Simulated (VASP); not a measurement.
# ScTlP2 (P-1) in VASP: single point with PBEsol

Aim: the single point of ScTlP2 with PBEsol.

All numbers are computed with VASP 6.6.1; they aren't measurements. Logs are shortened: lines on timing, memory, paths and dates and some standing lists are left out, and cuts for length are marked.

## (1) The cell of the first run

The typed cell holds 8 atoms: a = 6.840 Å, b = 13.706 Å, c = 6.843 Å, α = 32.61°, β = 32.52°, γ = 32.63°.

## (2) Single point, PBEsol

Contents of INCAR:

```
ALGO = Normal
EDIFF = 1E-6
ENCUT = 500
GGA = PS
GGA_COMPAT = False
ISIF = 2
ISMEAR = -1
LASPH = True
LCHARG = True
LELF = True
LREAL = False
LVHAR = True
LWAVE = False
NBANDS = 44
NELM = 120
PREC = Accurate
SIGMA = 0.05
```

Contents of KPOINTS:

```
k-points
0
Gamma
  6 4 6
```

Contents of POSCAR:

```
ScTlP2
1.0
    1.9114370704      1.1054102064      6.4740812009
   -3.8694531189      2.2266973163     12.9586133576
   -0.0046511270     -2.2129889498      6.4755641386
Sc Tl P
2 2 4
Direct
    0.0004955048     -0.0003933011      0.0000798420
    0.0005083534      0.4996102040      0.0000564679
    0.5004939811      0.2496072073      0.5000707674
    0.5005060536      0.7496089876      0.5000669275
    0.7429115548      0.3688001568      0.7418480885
    0.2580902512      0.1304182971      0.2582846197
    0.7429136412      0.8687965333      0.7418572749
    0.2580962104      0.6304167635      0.2582820914
```

Potentials or basis: VASP PAW PBE potentials, release 64 (Sc_sv, Tl_d, P).

Started as:

```console
$ cat potpaw_PBE.64/Sc_sv/POTCAR potpaw_PBE.64/Tl_d/POTCAR potpaw_PBE.64/P/POTCAR > POTCAR
$ mpirun -np 1 vasp_std > vasp.out
```

OUTCAR:

```text
EDIFF = 1E-6
   ENCUT = 500
   GGA = PS
   ISIF = 2
   ISMEAR = -1
   LASPH = True
   LREAL = False
   NELM = 120
   PREC = Accurate

 ion  position               nearest neighbor table
   1  0.000  1.000  0.000-   7 2.64   6 2.64   6 2.64   7 2.64   8 2.65   5 2.65
   2  0.001  0.500  0.000-   8 2.64   5 2.64   5 2.64   8 2.64   7 2.65   6 2.65
   3  0.500  0.250  0.500-   5 2.85   6 2.85   5 2.85   6 2.85   7 2.87   8 2.87   4 3.85   4 3.85
                             4 3.85   4 3.85
   4  0.501  0.750  0.500-   8 2.85   7 2.85   8 2.85   7 2.85   6 2.87   5 2.87   3 3.85   3 3.85
                             3 3.85   3 3.85
   5  0.743  0.369  0.742-   2 2.64   2 2.64   1 2.65   3 2.85   3 2.85   4 2.87
   6  0.258  0.130  0.258-   1 2.64   1 2.64   2 2.65   3 2.85   3 2.85   4 2.87
   7  0.743  0.869  0.742-   1 2.64   1 2.64   2 2.65   4 2.85   4 2.85   3 2.87
   8  0.258  0.630  0.258-   2 2.64   2 2.64   1 2.65   4 2.85   4 2.85   3 2.87

  LATTYP: Found a triclinic cell.
 ALAT       =     6.8402668657
 B/A-ratio  =     0.5601919390
 C/A-ratio  =     0.9750370825
 COS(alpha) =     0.0001306090
 COS(beta)  =     0.1599498978
 COS(gamma) =     0.2793134373

  Lattice vectors:

 A1 = (  -1.9114370704,  -1.1054102064,  -6.4740812009)
 A2 = (  -1.9160881974,  -3.3183991562,   0.0014829377)
 A3 = (  -5.7762390623,   3.3342760597,   0.0089680181)

Analysis of symmetry for initial positions (statically):
=====================================================================
 Subroutine PRICEL returns:
 Original cell was already a primitive cell.

 Routine SETGRP: Setting up the symmetry group for a
 triclinic supercell.

 Subroutine GETGRP returns: Found  1 space group operations
 (whereof  1 operations were pure point group operations)
 out of a pool of  2 trial point group operations.

The static configuration has the point symmetry C_1 .

Analysis of symmetry for dynamics (positions and initial velocities):
=====================================================================
 Subroutine PRICEL returns:
 Original cell was already a primitive cell.

 Routine SETGRP: Setting up the symmetry group for a
 triclinic supercell.

 Subroutine GETGRP returns: Found  1 space group operations
 (whereof  1 operations were pure point group operations)
 out of a pool of  2 trial point group operations.

The dynamic configuration has the point symmetry C_1 .

 Subroutine INISYM returns: Found  1 space group operations
 (whereof  1 operations are pure point group operations),
 and found     1 'primitive' translations

----------------------------------------------------------------------------------------

                                     Primitive cell

  volume of cell :     165.5125

  direct lattice vectors                    reciprocal lattice vectors
     1.911437070  1.105410206  6.474081201     0.260381430  0.151025542  0.051799182
    -3.869453119  2.226697316 12.958613358    -0.129810261  0.074965593  0.025525848
    -0.004651127 -2.212988950  6.475564139    -0.000551232 -0.301008796  0.051558179

  length of vectors
     6.840266866 13.706075606  6.843264765     0.305434704  0.152059570  0.305392935

  position of ions in fractional coordinates (direct lattice)
     0.000495505  0.999606699  0.000079842
     0.000508353  0.499610204  0.000056468
     0.500493981  0.249607207  0.500070767
     0.500506054  0.749608988  0.500066928
     0.742911555  0.368800157  0.741848088
     0.258090251  0.130418297  0.258284620
     0.742913641  0.868796533  0.741857275
     0.258096210  0.630416764  0.258282091

  ion indices of the primitive-cell ions
   primitive index   ion index
                 1           1
                 2           2
                 3           3
                 4           4
                 5           5
                 6           6
                 7           7
                 8           8

----------------------------------------------------------------------------------------

 KPOINTS: k-points

Automatic generation of k-mesh.
 Grid dimensions read from file:
 generate k-points for:    6    4    6

 Generating k-lattice:

  Cartesian coordinates                     Fractional coordinates (reciprocal lattice)
     0.043396905  0.025170924  0.008633197     0.166666667  0.000000000  0.000000000
    -0.032452565  0.018741398  0.006381462     0.000000000  0.250000000 -0.000000000
    -0.000091872 -0.050168133  0.008593030    -0.000000000 -0.000000000  0.166666667

  Length of vectors
     0.050905784  0.038014893  0.050898823

  Shift w.r.t. Gamma in fractional coordinates (k-lattice)
     0.000000000  0.000000000  0.000000000

 Subroutine IBZKPT returns following result:
 ===========================================

 Found     76 irreducible k-points:

 Following reciprocal coordinates:
            Coordinates               Weight
  0.000000  0.000000  0.000000      1.000000
  0.166667 -0.000000 -0.000000      2.000000
  0.333333  0.000000 -0.000000      2.000000
  0.500000 -0.000000  0.000000      1.000000
 -0.000000  0.250000  0.000000      2.000000
  0.166667  0.250000 -0.000000      2.000000
[... 16 lines left out ...]
  0.333333  0.250000  0.166667      2.000000
  0.500000  0.250000  0.166667      2.000000
 [... further k-points ...]
   k-points           NKPTS =     76   k-points in BZ     NKDIM =     76   number of bands    NBANDS=     44
   number of dos      NEDOS =    301   number of ions     NIONS =      8
   total plane-waves  NPLWV = 250000
   dimension x,y,z NGX =    50 NGY =  100 NGZ =   50
   dimension x,y,z NGXF=   100 NGYF=  200 NGZF=  100
   ions per type =               2   2   4
   NGX,Y,Z   is equivalent  to a cutoff of  12.15, 12.13, 12.15 a.u.
   NGXF,Y,Z  is equivalent  to a cutoff of  24.30, 24.26, 24.29 a.u.
 SYSTEM =  unknown system
   PREC   = accura    normal or accurate (medium, high low for compatibility)
   ISTART =      0    job   : 0-new  1-cont  2-samecut
   ICHARG =      2    charge: 1-file 2-atom 10-const
   ISPIN  =      1    spin polarized calculation?
   LNONCOLLINEAR =      F non collinear calculations
   LSORBIT =      F    spin-orbit coupling
   LASPH  =      T    aspherical Exc in radial PAW
   ENCUT  =  500.0 eV  36.75 Ry    6.06 a.u.  12.47 24.99 12.48*2*pi/ulx,y,z
   NELM   =    120;   NELMIN=  2; NELMDL= -5     # of ELM steps
   EDIFF  = 0.1E-05   stopping-criterion for ELM
   LREAL  =      F    real-space projection
   EDIFFG = 0.1E-04   stopping-criterion for IOM
   NSW    =      0    number of steps for IOM
   IBRION =     -1    ionic relax: 0-MD 1-quasi-New 2-CG
   NFREE  =      0    steps in history (QN), initial steepest desc. (CG)
   ISIF   =      2    stress and relaxation
   ISYM   =      2    0-nonsym 1-usesym 2-fastsym
   POTIM  = 0.5000    time-step for ionic-motion
   TEBEG  =    0.0;   TEEND  =   0.0 temperature during run
   PSTRESS=    0.0 pullay stress
   NELECT =      68.0000    total number of electrons
   NUPDOWN=      -1.0000    fix difference up-down
   EMIN   =  10.00;   EMAX   =-10.00  energy-range for DOS
   EFERMI =   0.00;   METHOD = LEGACY
   ISMEAR =    -1;   SIGMA  =   0.05  broadening in eV -4-tet -1-fermi 0-gaus
   EFERMI_NEDOS =   21; number of points for ismear=-14 and -15
   IALGO  =     38    algorithm
   IMIX   =      4    mixing-type and parameters
     AMIX     =   0.40;   BMIX     =  1.00
     AMIX_MAG =   1.60;   BMIX_MAG =  1.00
  volume/ion in A,a.u.               =      20.69       139.62
  Fermi-wavevector in a.u.,A,eV,Ry     =   1.217029  2.299851 20.152392  1.481159
  Thomas-Fermi vector in A             =   2.352363
   LORBIT       =      0    0 simple, 1 ext, 2 COOP (PROOUT), +10 PAW based schemes
   GGA     = PS    functional components
   LHFCALC =     F    Hartree Fock is set to
   AEXX    =    0.0000 exact exchange contribution
   IVDW    =     0    specifies the selected vdW correction
   LEPSILON=     F    determine dielectric tensor
   LRPA    =     F    only Hartree local field effects (RPA)
 non-spin polarized calculation
  energy-cutoff  :      500.00
  volume of cell :      165.51
 maximum number of plane-waves:      4232
 NGX is ok and might be reduce to    50
   NGX = 25   NGY = 49   NGZ = 25

 number of electron      67.9999993 magnetization

 Free energy of the ion-electron system (eV)
  ---------------------------------------------------
  ext. energy  EPLUGINS =         0.00000000
  ---------------------------------------------------
  free energy    TOTEN  =       -44.66885353 eV

  energy without entropy =      -44.63374530  energy(sigma->0) =      -44.65129942

 E-fermi :   5.7626     XC(G=0): -10.5815

 val. band max:        5.7612717555   @ k =   0.0000   0.0000   0.0000
 cond. band min:       5.7847836414   @ k =   0.5000  -0.2500   0.1667
 fundamental gap:      0.0235118859
 Fermi energy:         5.7626189078

 k-point     1 :       0.0000    0.0000    0.0000
  band No.  band energies     occupation
      1     -43.0690      2.00000
      2     -43.0634      2.00000
      3     -21.8519      2.00000
      4     -21.8486      2.00000
      5     -21.8350      2.00000
      6     -21.7889      2.00000
[... 36 lines left out ...]
     43       9.2008      0.00000
     44       9.5177      0.00000

 k-point     2 :       0.1667   -0.0000   -0.0000
  band No.  band energies     occupation
      1     -43.0676      2.00000
      2     -43.0634      2.00000
      3     -21.8481      2.00000
      4     -21.8397      2.00000
      5     -21.8334      2.00000
      6     -21.7998      2.00000
[... 36 lines left out ...]
     43       9.4835      0.00000
     44       9.5824      0.00000

 k-point     3 :       0.3333    0.0000   -0.0000
  band No.  band energies     occupation
      1     -43.0647      2.00000
      2     -43.0633      2.00000
      3     -21.8404      2.00000
      4     -21.8399      2.00000
      5     -21.8364      2.00000
      6     -21.8313      2.00000
[... 976 lines left out ...]
     43       9.3231      0.00000
     44       9.4984      0.00000

 k-point    24 :       0.5000    0.2500    0.1667
  band No.  band energies     occupation
      1     -43.0644      2.00000
      2     -43.0636      2.00000
      3     -21.8400      2.00000
      4     -21.8395      2.00000
      5     -21.8370      2.00000
      6     -21.8351      2.00000
[... 36 lines left out ...]
     43       9.3514      0.00000
     44       9.3719      0.00000

 [... further k-points ...]
[... 5 lines left out ...]
  --------------------------------------------------------------------------------------
  -------------------------------------------------------------------------------------
  Total        0.0999601      0.1111324      0.1377593      0.0067088      0.0061183      0.0013153
  in kB        0.9676236      1.0757729      1.3335236      0.0649422      0.0592259      0.0127319
  external PRESSURE =       1.1256400 kB  Pullay stress =       0.0000000 kB

 VOLUME and BASIS-vectors are now :
 -----------------------------------------------------------------------------
  energy-cutoff  :      500.00
  volume of cell :      165.51
      direct lattice vectors                 reciprocal lattice vectors
     1.911437070  1.105410206  6.474081201     0.260381430  0.151025542  0.051799182
    -3.869453119  2.226697316 12.958613358    -0.129810261  0.074965593  0.025525848
    -0.004651127 -2.212988950  6.475564139    -0.000551232 -0.301008796  0.051558179

 POSITION                                       TOTAL-FORCE (eV/Angst)
 -----------------------------------------------------------------------------------
     -3.86698      2.22619     12.95724         0.000002      0.000132     -0.000017
     -1.93225      1.11292      6.47791         0.000039     -0.000172     -0.000019
     -0.01151      0.00240      9.71304         0.000033      0.000040      0.000084
     -1.94622      1.11577     16.19243        -0.000012     -0.000013     -0.000033
     -0.01048      0.00073     14.39269        -0.000575     -0.000345      0.009865
     -0.01253      0.00412      5.03348         0.000517      0.000335     -0.009826
     -1.94519      1.11405     20.87203        -0.000620     -0.000431      0.009820
     -1.94723      1.11747     11.51279         0.000616      0.000455     -0.009874
 -----------------------------------------------------------------------------------
    total drift:                               -0.000003     -0.000058     -0.000083

  FREE ENERGIE OF THE ION-ELECTRON SYSTEM (eV)
  ---------------------------------------------------
  free  energy   TOTEN  =       -44.6688535349 eV

  energy  without entropy=      -44.6337452999  energy(sigma->0) =      -44.65129942
```

Wall time 38 min (1 thread of Intel Xeon 8259CL, shared host); peak memory 0.86 GiB.

What came out:

| Quantity | Value |
| --- | --- |
| Free energy | -44.6689 eV |
| Pressure | 0.1 GPa |
| Largest force | 0.010 eV/Å |
| Band gap on the k mesh | zero (bands 34 and 35 overlap by 1.27 eV) |

Forces in eV/Å, atoms in the order of the input:
```
Sc   0.000  0.000  0.000
Sc   0.000  0.000  0.000
Tl   0.000  0.000  0.000
Tl   0.000  0.000  0.000
P   -0.001  0.000  0.010
P    0.001  0.000 -0.010
P   -0.001  0.000  0.010
P    0.001  0.000 -0.010
```

Caveat: the PAW data sets were made with another functional, which shifts forces and pressure a little; spin-orbit coupling is left out, which moves the levels of the heavy elements.
